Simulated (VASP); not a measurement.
# Co (Im-3m) in VASP: notebook

Runs on Co. Level: PBE. Tasks: single point.

Everything below comes from runs of VASP 6.6.1. Logs are shortened: lines on timing, memory, paths and dates and some standing lists are left out, and cuts for length are marked.

### 1 The cell of the first run

Symmetry: Im-3m, No. 229, cubic system. The conventional cell has a = 2.805 Å, b = 2.805 Å, c = 2.805 Å, α = 90.00°, β = 90.00°, γ = 90.00°. Within 3.2 Å of Co (site symmetry m-3m) lie 14 Co at 2.43 to 2.80 Å.

This isn't the form of Co at room conditions, which is hcp.

### 2 Single point, PBE

INCAR reads:

```
SYSTEM = Co
ALGO = Normal
EDIFF = 1E-6
ENCUT = 520
GGA = PE
ISIF = 2
ISMEAR = -1
LASPH = .TRUE.
LCHARG = .FALSE.
LREAL = .FALSE.
LWAVE = .FALSE.
NBANDS = 16
NELM = 100
PREC = Accurate
SIGMA = 0.05
```

KPOINTS reads:

```
k-points
0
G
  15 15 9
  0 0 0
```

POSCAR reads:

```
Co
1.0
   -1.4023200000      1.4023200000      1.4023200000
    1.4023200000     -1.4023200000      1.4023200000
    2.8046400000      2.8046400000      0.0000000000
Co
2
Direct
    0.0000000000      0.0000000000      0.0000000000
    0.5000000000      0.5000000000      0.5000000000
```

Potentials or basis: VASP PAW PBE potentials, release 64 (Co).

Run with:

```sh
cat potpaw_PBE.64/Co/POTCAR > POTCAR
mpirun -np 1 vasp_std > vasp.out
```

OUTCAR:

```text
SYSTEM = Co
   EDIFF = 1E-6
   ENCUT = 520
   GGA = PE
   ISIF = 2
   ISMEAR = -1
   LASPH = .TRUE.
   LREAL = .FALSE.
   NELM = 100
   PREC = Accurate

 ion  position               nearest neighbor table
   1  0.000  0.000  0.000-   2 2.43   2 2.43   2 2.43   2 2.43   2 2.80   2 2.80   2 2.80   2 2.80

   2  0.500  0.500  0.500-   1 2.43   1 2.43   1 2.43   1 2.43   1 2.80   1 2.80   1 2.80   1 2.80

  LATTYP: Found a base centered orthorhombic cell.
 ALAT       =     2.8046400000
 B/A-ratio  =     1.4142135624
 C/A-ratio  =     1.4142135624

  Lattice vectors:

 A1 = (  -1.4023200000,   1.4023200000,   1.4023200000)
 A2 = (   1.4023200000,  -1.4023200000,   1.4023200000)
 A3 = (   2.8046400000,   2.8046400000,   0.0000000000)

Analysis of symmetry for initial positions (statically):
=====================================================================
 Subroutine PRICEL returns following result:

  LATTYP: Found a body centered cubic cell.
 ALAT       =     2.8046400000

  Lattice vectors:

 A1 = (  -1.4023200000,   1.4023200000,  -1.4023200000)
 A2 = (  -1.4023200000,  -1.4023200000,   1.4023200000)
 A3 = (   1.4023200000,   1.4023200000,   1.4023200000)

   2 primitive cells build up your supercell.

 Routine SETGRP: Setting up the symmetry group for a
 base centered orthorhombic supercell.

 Subroutine GETGRP returns: Found  8 space group operations
 (whereof  8 operations were pure point group operations)
 out of a pool of  8 trial point group operations.

The static configuration has the point symmetry D_2h.

Analysis of symmetry for dynamics (positions and initial velocities):
=====================================================================
 Subroutine PRICEL returns following result:

  LATTYP: Found a body centered cubic cell.
 ALAT       =     2.8046400000

  Lattice vectors:

 A1 = (  -1.4023200000,   1.4023200000,  -1.4023200000)
 A2 = (  -1.4023200000,  -1.4023200000,   1.4023200000)
 A3 = (   1.4023200000,   1.4023200000,   1.4023200000)

   2 primitive cells build up your supercell.

 Routine SETGRP: Setting up the symmetry group for a
 base centered orthorhombic supercell.

 Subroutine GETGRP returns: Found  8 space group operations
 (whereof  8 operations were pure point group operations)
 out of a pool of  8 trial point group operations.

The dynamic configuration has the point symmetry D_2h.

 Subroutine INISYM returns: Found  8 space group operations
 (whereof  8 operations are pure point group operations),
 and found     2 'primitive' translations

----------------------------------------------------------------------------------------

                                     Primitive cell

  volume of cell :      11.0307

  direct lattice vectors                    reciprocal lattice vectors
    -1.402320000  1.402320000 -1.402320000    -0.356552000  0.356552000  0.000000000
    -1.402320000 -1.402320000  1.402320000    -0.356552000  0.000000000  0.356552000
     1.402320000  1.402320000  1.402320000     0.000000000  0.356552000  0.356552000

  length of vectors
     2.428889488  2.428889488  2.428889488     0.504240673  0.504240673  0.504240673

  position of ions in fractional coordinates (direct lattice)
     0.000000000  0.000000000  0.000000000

  ion indices of the primitive-cell ions
   primitive index   ion index
                 1           1

----------------------------------------------------------------------------------------

 KPOINTS: k-points

Automatic generation of k-mesh.
 Grid dimensions read from file:
 generate k-points for:   15   15    9

 Generating k-lattice:

  Cartesian coordinates                     Fractional coordinates (reciprocal lattice)
    -0.011885067  0.011885067  0.023770133     0.066666667  0.000000000  0.000000000
     0.011885067 -0.011885067  0.023770133     0.000000000  0.066666667  0.000000000
     0.019808444  0.019808444  0.000000000     0.000000000  0.000000000  0.111111111

  Length of vectors
     0.029112349  0.029112349  0.028013371

  Shift w.r.t. Gamma in fractional coordinates (k-lattice)
     0.000000000  0.000000000  0.000000000

 Subroutine IBZKPT returns following result:
 ===========================================

 Found    320 irreducible k-points:

 Following reciprocal coordinates:
            Coordinates               Weight
  0.000000  0.000000  0.000000      1.000000
  0.066667  0.000000  0.000000      4.000000
  0.133333  0.000000  0.000000      4.000000
  0.200000  0.000000  0.000000      4.000000
  0.266667  0.000000  0.000000      4.000000
  0.333333  0.000000  0.000000      4.000000
[... 16 lines left out ...]
  0.133333  0.133333  0.000000      2.000000
  0.200000  0.133333  0.000000      4.000000
 [... further k-points ...]
   k-points           NKPTS =    320   k-points in BZ     NKDIM =    320   number of bands    NBANDS=     16
   number of dos      NEDOS =    301   number of ions     NIONS =      2
   total plane-waves  NPLWV =   9720
   dimension x,y,z NGX =    18 NGY =   18 NGZ =   30
   dimension x,y,z NGXF=    36 NGYF=   36 NGZF=   60
   ions per type =               2
   NGX,Y,Z   is equivalent  to a cutoff of  12.32, 12.32, 12.57 a.u.
   NGXF,Y,Z  is equivalent  to a cutoff of  24.64, 24.64, 25.15 a.u.
 SYSTEM =  Co
   PREC   = accura    normal or accurate (medium, high low for compatibility)
   ISTART =      0    job   : 0-new  1-cont  2-samecut
   ICHARG =      2    charge: 1-file 2-atom 10-const
   ISPIN  =      1    spin polarized calculation?
   LNONCOLLINEAR =      F non collinear calculations
   LSORBIT =      F    spin-orbit coupling
   LASPH  =      T    aspherical Exc in radial PAW
   ENCUT  =  520.0 eV  38.22 Ry    6.18 a.u.   4.52  4.52  7.37*2*pi/ulx,y,z
   NELM   =    100;   NELMIN=  2; NELMDL= -5     # of ELM steps
   EDIFF  = 0.1E-05   stopping-criterion for ELM
   LREAL  =      F    real-space projection
   EDIFFG = 0.1E-04   stopping-criterion for IOM
   NSW    =      0    number of steps for IOM
   IBRION =     -1    ionic relax: 0-MD 1-quasi-New 2-CG
   NFREE  =      0    steps in history (QN), initial steepest desc. (CG)
   ISIF   =      2    stress and relaxation
   ISYM   =      2    0-nonsym 1-usesym 2-fastsym
   POTIM  = 0.5000    time-step for ionic-motion
   TEBEG  =    0.0;   TEEND  =   0.0 temperature during run
   PSTRESS=    0.0 pullay stress
   NELECT =      18.0000    total number of electrons
   NUPDOWN=      -1.0000    fix difference up-down
   EMIN   =  10.00;   EMAX   =-10.00  energy-range for DOS
   EFERMI =   0.00;   METHOD = LEGACY
   ISMEAR =    -1;   SIGMA  =   0.05  broadening in eV -4-tet -1-fermi 0-gaus
   EFERMI_NEDOS =   21; number of points for ismear=-14 and -15
   IALGO  =     38    algorithm
   IMIX   =      4    mixing-type and parameters
     AMIX     =   0.40;   BMIX     =  1.00
     AMIX_MAG =   1.60;   BMIX_MAG =  1.00
  volume/ion in A,a.u.               =      11.03        74.44
  Fermi-wavevector in a.u.,A,eV,Ry     =   1.529755  2.890818 31.839678  2.340150
  Thomas-Fermi vector in A             =   2.637332
   LORBIT       =      0    0 simple, 1 ext, 2 COOP (PROOUT), +10 PAW based schemes
   GGA     = PE    functional components
   LHFCALC =     F    Hartree Fock is set to
   AEXX    =    0.0000 exact exchange contribution
   IVDW    =     0    specifies the selected vdW correction
   LEPSILON=     F    determine dielectric tensor
   LRPA    =     F    only Hartree local field effects (RPA)
 non-spin polarized calculation
  energy-cutoff  :      520.00
  volume of cell :       22.06
 maximum number of plane-waves:       621
 NGX is ok and might be reduce to    18
   NGX =  9   NGY =  9   NGZ = 15

 number of electron      17.9999991 magnetization

 Free energy of the ion-electron system (eV)
  ---------------------------------------------------
  ext. energy  EPLUGINS =         0.00000000
  ---------------------------------------------------
  free energy    TOTEN  =       -13.19327439 eV

  energy without entropy =      -13.12272090  energy(sigma->0) =      -13.15799764

 E-fermi :   9.8219     XC(G=0): -13.3168

 val. band max:        9.8216119616   @ k =  -0.3333   0.0667   0.0000
 cond. band min:       9.8240775424   @ k =   0.0667   0.0000   0.2222
 fundamental gap:      0.0024655808
 Fermi energy:         9.8219113272

 k-point     1 :       0.0000    0.0000    0.0000
  band No.  band energies     occupation
      1       1.2080      2.00000
      2       5.4611      2.00000
      3       7.0687      2.00000
      4       8.1210      2.00000
      5       8.1220      2.00000
      6       8.1225      2.00000
[... 8 lines left out ...]
     15      30.2280      0.00000
     16      33.7669      0.00000

 k-point     2 :       0.0667    0.0000    0.0000
  band No.  band energies     occupation
      1       1.3469      2.00000
      2       5.5518      2.00000
      3       7.0835      2.00000
      4       8.0932      2.00000
      5       8.1078      2.00000
      6       8.1946      2.00000
[... 8 lines left out ...]
     15      29.6623      0.00000
     16      34.5967      0.00000

 k-point     3 :       0.1333    0.0000    0.0000
  band No.  band energies     occupation
      1       1.7565      2.00000
      2       5.8081      2.00000
      3       7.1152      2.00000
      4       8.0099      2.00000
      5       8.0567      2.00000
      6       8.4106      2.00000
[... 8 lines left out ...]
     15      29.4196      0.00000
     16      32.6701      0.00000

 k-point     4 :       0.2000    0.0000    0.0000
  band No.  band energies     occupation
      1       2.4135      2.00000
      2       6.1790      2.00000
      3       7.1356      2.00000
      4       7.8820      2.00000
      5       7.9524      2.00000
      6       8.0327      2.00000
[... 8 lines left out ...]
     15      29.3054      0.00000
     16      30.4355      0.00000

 k-point     5 :       0.2667    0.0000    0.0000
  band No.  band energies     occupation
      1       3.2723      2.00000
      2       6.5586      2.00000
      3       7.1486      2.00000
      4       7.5874      2.00000
      5       7.7367      2.00000
      6       7.7839      2.00000
[... 8 lines left out ...]
     15      28.1773      0.00000
     16      29.2127      0.00000

 k-point     6 :       0.3333    0.0000    0.0000
  band No.  band energies     occupation
      1       4.2506      2.00000
      2       6.7224      2.00000
      3       7.2864      2.00000
      4       7.2865      2.00000
      5       7.5692      2.00000
      6       7.6150      2.00000
[... 8 lines left out ...]
     15      25.9906      0.00000
     16      26.9244      0.00000

 k-point     7 :       0.4000    0.0000    0.0000
  band No.  band energies     occupation
      1       5.2060      2.00000
      2       6.6248      2.00000
      3       7.1268      2.00000
      4       7.3527      2.00000
      5       7.5138      2.00000
      6       7.5608      2.00000
[... 8 lines left out ...]
     15      23.9075      0.00000
     16      24.6925      0.00000

 k-point     8 :       0.4667    0.0000    0.0000
  band No.  band energies     occupation
      1       5.9480      2.00000
      2       6.3886      2.00000
      3       7.0982      2.00000
      4       7.1828      2.00000
      5       7.5901      2.00000
      6       7.6187      2.00000
[... 8 lines left out ...]
     15      21.9376      0.00000
     16      22.7028      0.00000

 k-point     9 :       0.0667    0.0667    0.0000
  band No.  band energies     occupation
      1       1.5761      2.00000
      2       5.7013      2.00000
      3       7.0283      2.00000
      4       8.1173      2.00000
      5       8.1188      2.00000
      6       8.2176      2.00000
[... 8 lines left out ...]
     15      27.9758      0.00000
     16      33.5480      0.00000
[... 172 lines left out ...]
 k-point    19 :      -0.2667    0.0667    0.0000
  band No.  band energies     occupation
      1       3.0784      2.00000
      2       6.5077      2.00000
      3       7.2910      2.00000
      4       7.5136      2.00000
      5       7.7015      2.00000
      6       7.7294      2.00000
[... 8 lines left out ...]
     15      28.9856      0.00000
     16      29.5189      0.00000

 k-point    20 :      -0.2000    0.0667    0.0000
  band No.  band energies     occupation
      1       2.2851      2.00000
      2       6.0972      2.00000
      3       7.3426      2.00000
      4       7.8934      2.00000
      5       7.8943      2.00000
      6       7.9258      2.00000
[... 8 lines left out ...]
     15      30.8864      0.00000
     16      31.3033      0.00000

 k-point    21 :      -0.1333    0.0667    0.0000
  band No.  band energies     occupation
      1       1.7115      2.00000
      2       5.7689      2.00000
      3       7.2838      2.00000
      4       8.0075      2.00000
      5       8.0445      2.00000
      6       8.4116      2.00000
[... 8 lines left out ...]
     15      29.7697      0.00000
     16      32.9117      0.00000

 k-point    22 :      -0.0667    0.0667    0.0000
  band No.  band energies     occupation
      1       1.3930      2.00000
      2       5.5764      2.00000
      3       7.1768      2.00000
      4       8.0739      2.00000
      5       8.1168      2.00000
      6       8.2145      2.00000
[... 8 lines left out ...]
     15      29.0333      0.00000
     16      34.2389      0.00000

 k-point    23 :       0.1333    0.1333    0.0000
  band No.  band energies     occupation
      1       2.6291      2.00000
      2       6.3044      2.00000
      3       6.9543      2.00000
      4       8.0507      2.00000
      5       8.1432      2.00000
      6       8.1447      2.00000
[... 8 lines left out ...]
     15      24.4735      0.00000
     16      30.9423      0.00000

 k-point    24 :       0.2000    0.1333    0.0000
  band No.  band energies     occupation
      1       3.3964      2.00000
      2       6.6280      2.00000
      3       6.9735      2.00000
      4       7.6512      2.00000
      5       8.1313      2.00000
      6       8.1338      2.00000
[... 8 lines left out ...]
     15      23.7360      0.00000
     16      29.2988      0.00000

 [... further k-points ...]
[... 5 lines left out ...]
  --------------------------------------------------------------------------------------
  -------------------------------------------------------------------------------------
  Total       -1.4006179     -1.4006179     -1.4023352      0.0028767      0.0000000      0.0000000
  in kB     -101.7182483   -101.7182483   -101.8429685      0.2089135      0.0000000      0.0000000
  external PRESSURE =    -101.7598217 kB  Pullay stress =       0.0000000 kB

 VOLUME and BASIS-vectors are now :
 -----------------------------------------------------------------------------
  energy-cutoff  :      520.00
  volume of cell :       22.06
      direct lattice vectors                 reciprocal lattice vectors
    -1.402320000  1.402320000  1.402320000    -0.178276000  0.178276000  0.356552000
     1.402320000 -1.402320000  1.402320000     0.178276000 -0.178276000  0.356552000
     2.804640000  2.804640000  0.000000000     0.178276000  0.178276000  0.000000000

 POSITION                                       TOTAL-FORCE (eV/Angst)
 -----------------------------------------------------------------------------------
      0.00000      0.00000      0.00000        -0.000000     -0.000000      0.000000
      1.40232      1.40232      1.40232         0.000000      0.000000     -0.000000
 -----------------------------------------------------------------------------------
    total drift:                               -0.000000      0.000000     -0.000000

  FREE ENERGIE OF THE ION-ELECTRON SYSTEM (eV)
  ---------------------------------------------------
  free  energy   TOTEN  =       -13.1932743912 eV

  energy  without entropy=      -13.1227208981  energy(sigma->0) =      -13.15799764
```

Run time: 34 s. Hardware: 1 thread of Intel Xeon 6975P-C (Granite Rapids), shared host; peak memory 0.2 GiB.

Results:

- Free energy: -13.1933 eV
- Pressure: -10.2 GPa
- Band gap on the k mesh: zero (bands 9 and 10 overlap by 1.11 eV)

Levels at points of the mesh, in eV from the Fermi level:
```csv
k point,band 7,band 8,band 9,band 10,band 11,band 12
"(0.00, 0.00, 0.00)",-0.29,-0.24,-0.24,-0.06,0.46,0.85
```

Caveat: the cell stands under tension; the run has no spin polarisation. Spin polarisation is off, so any magnetic state and its effect on volume and gap are missing.

### 3 Single point, PBE, collinear spin, ferromagnetic start

INCAR reads:

```
ALGO     = Normal         # electronic algorithm
EDIFF    = 1E-7           # SCF threshold, eV
ENCUT    = 520            # plane-wave cutoff, eV
GGA      = PE             # functional
ISIF     = 2              # what is computed and relaxed
ISMEAR   = -1             # smearing method
ISPIN    = 2              # spin polarisation
LASPH    = T              # aspherical terms in the spheres
LCHARG   = F              # write CHGCAR
LMAXMIX  = 4              # l up to which the mixer works
LORBIT   = 11             # projections on sites
LREAL    = F              # projectors in reciprocal space
LWAVE    = F              # write WAVECAR
MAGMOM   = 2 2            # initial moments
NBANDS   = 20             # bands
NELM     = 150            # most SCF steps
PREC     = Accurate       # precision mode
SIGMA    = 0.05           # smearing width, eV
```

KPOINTS reads:

```
k-points
0
Gamma
  15 15 9
```

POSCAR is that of step 2.

Potentials or basis: VASP PAW PBE potentials, release 64 (Co).

Run with:

```sh
cat potpaw_PBE.64/Co/POTCAR > POTCAR
mpirun -np 1 vasp_std > vasp.out
```

Run time: 1.7 min. Hardware: 1 thread of Intel Xeon 6975P-C (Granite Rapids), shared host; peak memory 0.29 GiB.

It converged, with:

| Property | Result |
| --- | --- |
| Free energy | -13.9090 eV |
| Pressure | 0.3 GPa |
| Net moment | 3.46 μB per cell |
| Site moments | Co +1.75 μB |
| Valence electrons inside the program's atomic spheres | Co 8.23 |

Levels at points of the mesh, in eV from the Fermi level:
Spin up:
```
           k point  band 9  band 10  band 11  band 12  band 13  band 14
(0.00, 0.00, 0.00)   -1.90    -1.80    -0.61    -0.09     6.32    18.26
```
Spin down:
```
           k point  band 5  band 6  band 7  band 8  band 9  band 10
(0.00, 0.00, 0.00)   -1.50   -1.50   -0.10    0.20    0.33     0.33
```

### 4 Single point, PBE, collinear spin, antiferromagnetic start

INCAR reads:

```
PREC = Accurate
ENCUT = 520
EDIFF = 1E-7
ISMEAR = -1
SIGMA = 0.05
LREAL = False
LASPH = True
NELM = 150
ALGO = Normal
ISIF = 2
LWAVE = False
LCHARG = False
ISPIN = 2
MAGMOM = 2 -2
LORBIT = 11
LMAXMIX = 4
GGA = PE
NBANDS = 20
```

KPOINTS reads:

```
regular mesh
0
Gamma
  15 15 9
```

POSCAR is that of step 3.

Run with:

```sh
cat potpaw_PBE.64/Co/POTCAR > POTCAR
mpirun -np 1 vasp_std > vasp.out
```

Wall time 99 s (1 thread of Intel Xeon 6975P-C (Granite Rapids), shared host); peak memory 0.29 GiB.

It converged, with:

| Quantity | Value |
| --- | --- |
| Free energy | -13.4228 eV |
| Pressure | -1.1 GPa |
| Band gap on the k mesh | zero (filled and empty bands overlap) |
| Net moment | 0.00 μB per cell |
| Site moments | Co +1.45, -1.45 μB |
| Valence electrons inside the program's atomic spheres | Co 8.24 |

Stress tensor (GPa, compression positive):
```
-0.97  9.36  0.00
 9.36 -0.97  0.00
 0.00  0.00 -1.29
```

Levels at points of the mesh, in eV from the Fermi level:
Spin up:
| k point | band 5 | band 6 | band 7 | band 8 | band 9 | band 10 | band 11 | band 12 | band 13 | band 14 |
| --- | --- | --- | --- | --- | --- | --- | --- | --- | --- | --- |
| (0.00, 0.00, 0.00) | -2.17 | -1.81 | -1.45 | -1.31 | 0.12 | 0.23 | 0.43 | 0.66 | 7.05 | 18.47 |
Spin down:
| k point | band 5 | band 6 | band 7 | band 8 | band 9 | band 10 | band 11 | band 12 | band 13 | band 14 |
| --- | --- | --- | --- | --- | --- | --- | --- | --- | --- | --- |
| (0.00, 0.00, 0.00) | -2.17 | -1.81 | -1.45 | -1.31 | 0.12 | 0.23 | 0.43 | 0.66 | 7.05 | 18.47 |

Caveat: the antiferromagnetic order is the one typed at the start, and another may lie lower.

### 5 Summary

| spin | gap on the mesh (eV) | pressure (GPa) | moment (μB) |
| --- | --- | --- | --- |
| off | none | -10.2 | - |
| collinear, ferromagnetic start | none | 0.3 | 3.46 |
| collinear, antiferromagnetic start | none | -1.1 | 0.00 |

Alike in all rows: task single point; level PBE; potentials or basis VASP PAW PBE potentials, release 64 (Co); cell as given; k mesh 15 × 15 × 9; cutoff (eV) 520; smearing fermi-dirac 0.05 eV.

Caveats: the cell stands under tension (at least some runs); the antiferromagnetic order is the one typed at the start, and another may lie lower (at least some runs).

Absolute energies hang on the potentials; compare differences alone.
